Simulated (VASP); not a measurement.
Wanted: the native input for a VASP 6.6.1 run.

| Item | Value |
| --- | --- |
| Task | single point |
| Functional | PBEsol |
| Potentials or basis | VASP PAW PBE potentials, release 64 (Hg, Cu) |
| Cutoff | 600 eV |
| k mesh | 5 × 5 × 5 |
| Occupations | methfessel-paxton, width 0.001 eV |
| Spin | no spin polarisation |
| Dipole correction | no |
| Further INCAR settings | ALGO = Normal; EDIFF = 1e-06; NBANDS = 31 |

The structure of CuHg lies in POSCAR:

```
CuHg
1.0
    0.0000000000      3.9971630000      0.0000000000
    3.9971630000      0.0000000000      0.0000000000
    1.9985810000      1.9985810000     -4.8690270000
Hg Cu
2 2
Direct
    0.1160000000      0.1160000000      0.7680000000
    0.8840000000      0.8840000000      0.2320000000
    0.3470000000      0.3470000000      0.3060000000
    0.6530000000      0.6530000000      0.6940000000
```

The input as run:

INCAR

```
PREC = Accurate ; ENCUT = 600
EDIFF = 1E-6 ; ISMEAR = 1
SIGMA = 0.001 ; LREAL = False
LASPH = True ; NELM = 120
ALGO = Normal ; ISIF = 2
LWAVE = False ; LCHARG = False
GGA = PS ; NBANDS = 31
GGA_COMPAT = False
```

KPOINTS

```
regular mesh
0
Gamma
  5 5 5
```

Potentials or basis: VASP PAW PBE potentials, release 64 (Hg, Cu).

Launch:

```console
$ cat potpaw_PBE.64/Hg/POTCAR potpaw_PBE.64/Cu/POTCAR > POTCAR
$ mpirun -np 1 vasp_std > vasp.out
```

It gave:

| Item | Value |
| --- | --- |
| Pressure | 15.7 GPa |
| Largest force | 5.330 eV/Å |
| Band gap on the k mesh | zero (bands 23 and 24 overlap by 3.06 eV) |

Caveat: the stress differs along the axes, from -7 to 61 GPa; the PAW data sets were made with another functional, which shifts forces and pressure a little; spin-orbit coupling is left out, which moves the levels of the heavy elements.

Wall time 40 s on 1 thread of Intel Xeon 8481C, on a shared host, peak memory 0.23 GiB.
